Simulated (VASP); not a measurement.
# Ru (P6_3/mmc) in VASP: notebook

Aim: see how the results for Ru move with the level of theory and the settings. Levels: B3LYP5, r2SCAN, r2SCAN50. Tasks: single point.

Program: VASP 6.6.1. These are calculated values, not measurements. Logs are shortened: lines on timing, memory, paths and dates and some standing lists are left out, and cuts for length are marked.

## 1. The cell of the first run

Symmetry: P6_3/mmc, No. 194, hexagonal system. The conventional cell has a = 2.651 Å, b = 2.651 Å, c = 4.194 Å, α = 90.00°, β = 90.00°, γ = 120.00°. Ru (site symmetry -6m2) has 12 Ru at 2.60 to 2.65 Å within 3.4 Å.

## 2. Single point, B3LYP5

Contents of POSCAR:

```
Ru
1.0
    2.6505640930      0.0000000000      0.0000000000
   -1.3252820465      2.2954558389      0.0000000000
    0.0000000000      0.0000000000      4.1944897589
Ru
2
Direct
    0.6666666667      0.3333333333      0.7500000000
    0.3333333333      0.6666666667      0.2500000000
```

Contents of INCAR.step1:

```
SYSTEM = Ru
PREC = Accurate
ENCUT = 420
EDIFF = 1E-5
ISMEAR = -1
SIGMA = 0.05
LREAL = .False.
LASPH = .True.
NELM = 120
ALGO = Normal
ISIF = 2
LWAVE = .True.
LCHARG = .False.
GGA = PE
NBANDS = 23
GGA_COMPAT = .False.
```

Contents of INCAR.step2:

```
SYSTEM = Ru
PREC = Accurate
ENCUT = 420
EDIFF = 1E-6
ISMEAR = -1
SIGMA = 0.05
LREAL = .False.
LASPH = .True.
NELM = 120
ALGO = Normal
ISIF = 2
LWAVE = .False.
LCHARG = .False.
GGA = B5
LHFCALC = .True.
AEXX = 0.2
AGGAX = 0.72
AGGAC = 0.81
ALDAC = 0.19
PRECFOCK = Normal
ISTART = 1
NBANDS = 23
GGA_COMPAT = .False.
```

Contents of KPOINTS:

```
Automatic mesh
0
Gamma
  6 6 3
  0 0 0
```

Potentials or basis: VASP PAW PBE potentials, release 64 (Ru_sv).

Started as:

```bash
> cat potpaw_PBE.64/Ru_sv/POTCAR > POTCAR
> cp INCAR.step1 INCAR
> mpirun -np 1 vasp_std > vasp.out
> cp INCAR.step2 INCAR
> mpirun -np 1 vasp_std > vasp.out
```

OUTCAR:

```text
SYSTEM = Ru
   PREC = Accurate
   ENCUT = 420
   EDIFF = 1E-6
   ISMEAR = -1
   LREAL = .False.
   LASPH = .True.
   NELM = 120
   ISIF = 2
   GGA = B5
   LHFCALC = .True.
   AEXX = 0.2
   PRECFOCK = Normal
   ISTART = 1

 ion  position               nearest neighbor table
   1  0.667  0.333  0.750-   2 2.60   2 2.60   2 2.60   2 2.60   2 2.60   2 2.60
   2  0.333  0.667  0.250-   1 2.60   1 2.60   1 2.60   1 2.60   1 2.60   1 2.60

  LATTYP: Found a hexagonal cell.
 ALAT       =     2.6505640930
 C/A-ratio  =     1.5824894670

  Lattice vectors:

 A1 = (   2.6505640930,   0.0000000000,   0.0000000000)
 A2 = (  -1.3252820465,   2.2954558389,   0.0000000000)
 A3 = (   0.0000000000,   0.0000000000,   4.1944897589)

Analysis of symmetry for initial positions (statically):
=====================================================================
 Subroutine PRICEL returns:
 Original cell was already a primitive cell.

 Routine SETGRP: Setting up the symmetry group for a
 hexagonal supercell.

 Subroutine GETGRP returns: Found 24 space group operations
 (whereof 12 operations were pure point group operations)
 out of a pool of 24 trial point group operations.

The static configuration has the point symmetry D_3d.
 The point group associated with its full space group is D_6h.

Analysis of symmetry for dynamics (positions and initial velocities):
=====================================================================
 Subroutine PRICEL returns:
 Original cell was already a primitive cell.

 Routine SETGRP: Setting up the symmetry group for a
 hexagonal supercell.

 Subroutine GETGRP returns: Found 24 space group operations
 (whereof 12 operations were pure point group operations)
 out of a pool of 24 trial point group operations.

The dynamic configuration has the point symmetry D_3d.
 The point group associated with its full space group is D_6h.

 Subroutine INISYM returns: Found 24 space group operations
 (whereof 12 operations are pure point group operations),
 and found     1 'primitive' translations

----------------------------------------------------------------------------------------

                                     Primitive cell

  volume of cell :      25.5203

  direct lattice vectors                    reciprocal lattice vectors
     2.650564093  0.000000000  0.000000000     0.377278181  0.217821659  0.000000000
    -1.325282046  2.295455839  0.000000000     0.000000000  0.435643319  0.000000000
     0.000000000  0.000000000  4.194489759     0.000000000  0.000000000  0.238408020

  length of vectors
     2.650564093  2.650564093  4.194489759     0.435643319  0.435643319  0.238408020

  position of ions in fractional coordinates (direct lattice)
     0.666666667  0.333333333  0.750000000
     0.333333333  0.666666667  0.250000000

  ion indices of the primitive-cell ions
   primitive index   ion index
                 1           1
                 2           2

----------------------------------------------------------------------------------------

 KPOINTS: Automatic mesh

Automatic generation of k-mesh.
 Grid dimensions read from file:
 generate k-points for:    6    6    3

 Generating k-lattice:

  Cartesian coordinates                     Fractional coordinates (reciprocal lattice)
     0.062879697  0.036303610  0.000000000     0.166666667  0.000000000  0.000000000
     0.000000000  0.072607220  0.000000000     0.000000000  0.166666667  0.000000000
     0.000000000  0.000000000  0.079469340     0.000000000  0.000000000  0.333333333

  Length of vectors
     0.072607220  0.072607220  0.079469340

  Shift w.r.t. Gamma in fractional coordinates (k-lattice)
     0.000000000  0.000000000  0.000000000

 Subroutine IBZKPT returns following result:
 ===========================================

 Found     14 irreducible k-points:

 Following reciprocal coordinates:
            Coordinates               Weight
  0.000000  0.000000  0.000000      1.000000
  0.166667  0.000000  0.000000      6.000000
  0.333333 -0.000000  0.000000      6.000000
  0.500000  0.000000  0.000000      3.000000
  0.166667  0.166667  0.000000      6.000000
  0.333333  0.166667  0.000000     12.000000
  0.333333  0.333333  0.000000      2.000000
  0.000000  0.000000  0.333333      2.000000
  0.166667  0.000000  0.333333     12.000000
  0.333333 -0.000000  0.333333     12.000000
  0.500000  0.000000  0.333333      6.000000
  0.166667  0.166667  0.333333     12.000000
  0.333333  0.166667  0.333333     24.000000
  0.333333  0.333333  0.333333      4.000000
   k-points           NKPTS =     14   k-points in BZ     NKDIM =    108   number of bands    NBANDS=     23
   number of dos      NEDOS =    301   number of ions     NIONS =      2
   total plane-waves  NPLWV =   9072
   dimension x,y,z NGX =    18 NGY =   18 NGZ =   28
   dimension x,y,z NGXF=    36 NGYF=   36 NGZF=   56
   ions per type =               2
   NGX,Y,Z   is equivalent  to a cutoff of  11.29, 11.29, 11.10 a.u.
   NGXF,Y,Z  is equivalent  to a cutoff of  22.58, 22.58, 22.20 a.u.
 SYSTEM =  Ru
   PREC   = accura    normal or accurate (medium, high low for compatibility)
   ISTART =      1    job   : 0-new  1-cont  2-samecut
   ICHARG =      0    charge: 1-file 2-atom 10-const
   ISPIN  =      1    spin polarized calculation?
   LNONCOLLINEAR =      F non collinear calculations
   LSORBIT =      F    spin-orbit coupling
   LASPH  =      T    aspherical Exc in radial PAW
   ENCUT  =  420.0 eV  30.87 Ry    5.56 a.u.   4.43  4.43  7.01*2*pi/ulx,y,z
   NELM   =    120;   NELMIN=  2; NELMDL=  0     # of ELM steps
   EDIFF  = 0.1E-05   stopping-criterion for ELM
   LREAL  =      F    real-space projection
   EDIFFG = 0.1E-04   stopping-criterion for IOM
   NSW    =      0    number of steps for IOM
   IBRION =     -1    ionic relax: 0-MD 1-quasi-New 2-CG
   NFREE  =      0    steps in history (QN), initial steepest desc. (CG)
   ISIF   =      2    stress and relaxation
   ISYM   =      3    0-nonsym 1-usesym 2-fastsym
   POTIM  = 0.5000    time-step for ionic-motion
   TEBEG  =    0.0;   TEEND  =   0.0 temperature during run
   PSTRESS=    0.0 pullay stress
   NELECT =      32.0000    total number of electrons
   NUPDOWN=      -1.0000    fix difference up-down
   EMIN   =  10.00;   EMAX   =-10.00  energy-range for DOS
   EFERMI =   0.00;   METHOD = LEGACY
   ISMEAR =    -1;   SIGMA  =   0.05  broadening in eV -4-tet -1-fermi 0-gaus
   EFERMI_NEDOS =   21; number of points for ismear=-14 and -15
   IALGO  =     38    algorithm
   IMIX   =      1    mixing-type and parameters
     AMIX     =   0.40;   BMIX     =  1.00
     AMIX_MAG =   1.60;   BMIX_MAG =  1.00
  volume/ion in A,a.u.               =      12.76        86.11
  Fermi-wavevector in a.u.,A,eV,Ry     =   1.765344  3.336017 42.401736  3.116440
  Thomas-Fermi vector in A             =   2.833144
   LORBIT       =      0    0 simple, 1 ext, 2 COOP (PROOUT), +10 PAW based schemes
   GGA     = B5    functional components
   LHFCALC =     T    Hartree Fock is set to
   PRECFOCK=normal    Normal, Fast or Accurate (Low or Medium for compatibility)
   ENCUT4O =  -1.0   cutoff for four orbital integrals eV
   NKREDX  =     1    reduce k-point grid by
   NKREDY  =     1    reduce k-point grid by
   NKREDZ  =     1    reduce k-point grid by
   AEXX    =    0.2000 exact exchange contribution
   HFSCREEN=    0.0000 screening length (either q_TF or 0.3 A-1)
   HFSCREENC=   0.0000 screening length for correlation (either q_TF or 0.3 A-1)
   ENCUTFOCK=  -1.0 apply spherical cutoff to Coloumb kernel
   IVDW    =     0    specifies the selected vdW correction
   LEPSILON=     F    determine dielectric tensor
   LRPA    =     F    only Hartree local field effects (RPA)
 non-spin polarized calculation
  energy-cutoff  :      420.00
  volume of cell :       25.52
 maximum number of plane-waves:       525
 NGX is ok and might be reduce to    18

 number of electron      32.0000013 magnetization

 Free energy of the ion-electron system (eV)
  ---------------------------------------------------
  ext. energy  EPLUGINS =         0.00000000
  ---------------------------------------------------
  free energy    TOTEN  =       -20.16762195 eV

  energy without entropy =      -20.16746450  energy(sigma->0) =      -20.16754322

 E-fermi :  16.6201     XC(G=0): -11.5443

 val. band max:       16.3037090796   @ k =   0.1667   0.1667   0.0000
 cond. band min:      16.9884525433   @ k =   0.5000   0.0000   0.3333
 fundamental gap:      0.6847434637
 Fermi energy:        16.6200788974

 k-point     1 :       0.0000    0.0000    0.0000
  band No.  band energies     occupation
      1     -60.3700      2.00000
      2     -60.0723      2.00000
      3     -30.0557      2.00000
      4     -28.7642      2.00000
      5     -28.7642      2.00000
      6     -28.5309      2.00000
[... 15 lines left out ...]
     22      33.0081      0.00000
     23      35.5801      0.00000

 k-point     2 :       0.1667    0.0000    0.0000
  band No.  band energies     occupation
      1     -60.3143      2.00000
      2     -60.0513      2.00000
      3     -29.9280      2.00000
      4     -29.0262      2.00000
      5     -28.8498      2.00000
      6     -28.7985      2.00000
[... 15 lines left out ...]
     22      34.5020      0.00000
     23      36.4034      0.00000

 k-point     3 :       0.3333   -0.0000    0.0000
  band No.  band energies     occupation
      1     -60.1913      2.00000
      2     -60.0196      2.00000
      3     -29.6194      2.00000
      4     -29.5478      2.00000
      5     -29.3024      2.00000
      6     -29.0114      2.00000
[... 15 lines left out ...]
     22      30.3111      0.00000
     23      33.7276      0.00000

 k-point     4 :       0.5000    0.0000    0.0000
  band No.  band energies     occupation
      1     -60.1154      2.00000
      2     -60.0180      2.00000
      3     -29.8066      2.00000
      4     -29.5389      2.00000
      5     -29.3890      2.00000
      6     -29.0878      2.00000
[... 15 lines left out ...]
     22      30.6709      0.00000
     23      31.4312      0.00000

 k-point     5 :       0.1667    0.1667    0.0000
  band No.  band energies     occupation
      1     -60.2244      2.00000
      2     -60.0254      2.00000
      3     -29.7074      2.00000
      4     -29.3013      2.00000
      5     -29.2718      2.00000
      6     -28.9229      2.00000
[... 15 lines left out ...]
     22      32.9807      0.00000
     23      33.0133      0.00000

 k-point     6 :       0.3333    0.1667    0.0000
  band No.  band energies     occupation
      1     -60.1161      2.00000
      2     -60.0175      2.00000
      3     -29.6723      2.00000
      4     -29.4531      2.00000
      5     -29.3934      2.00000
      6     -29.1716      2.00000
[... 15 lines left out ...]
     22      29.8566      0.00000
     23      31.0860      0.00000

 k-point     7 :       0.3333    0.3333    0.0000
  band No.  band energies     occupation
      1     -60.0472      2.00000
      2     -60.0472      2.00000
      3     -29.6192      2.00000
      4     -29.3701      2.00000
      5     -29.3701      2.00000
      6     -29.1183      2.00000
[... 15 lines left out ...]
     22      32.9082      0.00000
     23      34.3898      0.00000

 k-point     8 :       0.0000    0.0000    0.3333
  band No.  band energies     occupation
      1     -60.2966      2.00000
      2     -60.1479      2.00000
      3     -29.6784      2.00000
      4     -28.8870      2.00000
      5     -28.7065      2.00000
      6     -28.7065      2.00000
[... 15 lines left out ...]
     22      33.0719      0.00000
     23      34.3620      0.00000

 k-point     9 :       0.1667    0.0000    0.3333
  band No.  band energies     occupation
      1     -60.2493      2.00000
      2     -60.1179      2.00000
      3     -29.6508      2.00000
      4     -29.0870      2.00000
      5     -28.9052      2.00000
      6     -28.7807      2.00000
[... 15 lines left out ...]
     22      33.7804      0.00000
     23      35.6301      0.00000

 k-point    10 :       0.3333   -0.0000    0.3333
  band No.  band energies     occupation
      1     -60.1488      2.00000
      2     -60.0629      2.00000
      3     -29.7748      2.00000
      4     -29.5636      2.00000
      5     -29.0924      2.00000
      6     -28.9226      2.00000
[... 15 lines left out ...]
     22      33.1342      0.00000
     23      34.0676      0.00000

 k-point    11 :       0.5000    0.0000    0.3333
  band No.  band energies     occupation
      1     -60.0909      2.00000
      2     -60.0423      2.00000
      3     -29.9508      2.00000
      4     -29.7954      2.00000
      5     -29.0439      2.00000
      6     -28.9910      2.00000
[... 15 lines left out ...]
     22      29.5782      0.00000
     23      34.1251      0.00000

 k-point    12 :       0.1667    0.1667    0.3333
  band No.  band energies     occupation
      1     -60.1751      2.00000
      2     -60.0757      2.00000
      3     -29.6792      2.00000
      4     -29.4203      2.00000
      5     -29.0442      2.00000
      6     -28.9684      2.00000
[... 15 lines left out ...]
     22      33.9790      0.00000
     23      35.0030      0.00000

 k-point    13 :       0.3333    0.1667    0.3333
  band No.  band energies     occupation
      1     -60.0914      2.00000
      2     -60.0421      2.00000
      3     -29.8199      2.00000
      4     -29.6976      2.00000
      5     -29.2141      2.00000
      6     -29.0319      2.00000
[... 15 lines left out ...]
     22      31.5428      0.00000
     23      32.1709      0.00000

 k-point    14 :       0.3333    0.3333    0.3333
  band No.  band energies     occupation
      1     -60.0471      2.00000
      2     -60.0471      2.00000
      3     -29.6651      2.00000
      4     -29.6651      2.00000
      5     -29.4940      2.00000
      6     -29.2402      2.00000
[... 15 lines left out ...]
     22      30.8635      0.00000
     23      31.0024      0.00000

------------------------ aborting loop because EDIFF is reached ----------------------------------------

  FORCE on cell =-STRESS in cart. coord.  units (eV):
  Direction    XX          YY          ZZ          XY          YZ          ZX
  --------------------------------------------------------------------------------------
  -------------------------------------------------------------------------------------
  Total        5.2444579      5.2444579      3.9048457      0.0000000     -0.0000000      0.0000000
  in kB      329.2492494    329.2492494    245.1478416      0.0000000     -0.0000000      0.0000000
  external PRESSURE =     301.2154468 kB  Pullay stress =       0.0000000 kB

 VOLUME and BASIS-vectors are now :
 -----------------------------------------------------------------------------
  energy-cutoff  :      420.00
  volume of cell :       25.52
      direct lattice vectors                 reciprocal lattice vectors
     2.650564093  0.000000000  0.000000000     0.377278181  0.217821659  0.000000000
    -1.325282046  2.295455839  0.000000000     0.000000000  0.435643319  0.000000000
     0.000000000  0.000000000  4.194489759     0.000000000  0.000000000  0.238408020

 POSITION                                       TOTAL-FORCE (eV/Angst)
 -----------------------------------------------------------------------------------
      1.32528      0.76515      3.14587        -0.000000     -0.000000     -0.000000
     -0.00000      1.53030      1.04862         0.000000      0.000000      0.000000
 -----------------------------------------------------------------------------------
    total drift:                               -0.000000      0.000000      0.000000

  FREE ENERGIE OF THE ION-ELECTRON SYSTEM (eV)
  ---------------------------------------------------
  free  energy   TOTEN  =       -20.1676219509 eV

  energy  without entropy=      -20.1674644973  energy(sigma->0) =      -20.16754322
```

It took 13 min on 1 thread of Intel Xeon Platinum 8488C (Sapphire Rapids), shared host; peak memory 0.13 GiB.

What came out:

```
Free energy            : -20.1676 eV
Pressure               : 30.1 GPa
Band gap on the k mesh : zero (bands 16 and 17 overlap by 4.57 eV)
```

Levels at points of the mesh, in eV from the Fermi level:
| k point | band 13 | band 14 | band 15 | band 16 | band 17 | band 18 | band 19 | band 20 |
| --- | --- | --- | --- | --- | --- | --- | --- | --- |
| (0.00, 0.00, 0.00) | -3.34 | -2.82 | -2.82 | -2.21 | -2.21 | 1.78 | 1.78 | 2.04 |
| (0.50, 0.00, 0.00) | -2.87 | -2.17 | -2.16 | 2.16 | 2.67 | 2.68 | 5.39 | 7.75 |

Caveat: the k points lie up to 0.50 Å⁻¹ apart, too coarse for converged energies and pressures of a metal; the PAW data sets were made with another functional, which shifts forces and pressure a little.

(Continued in part 2 of 2.)

The gap in the log of VASP goes by the Fermi energy; the results here count the filled bands.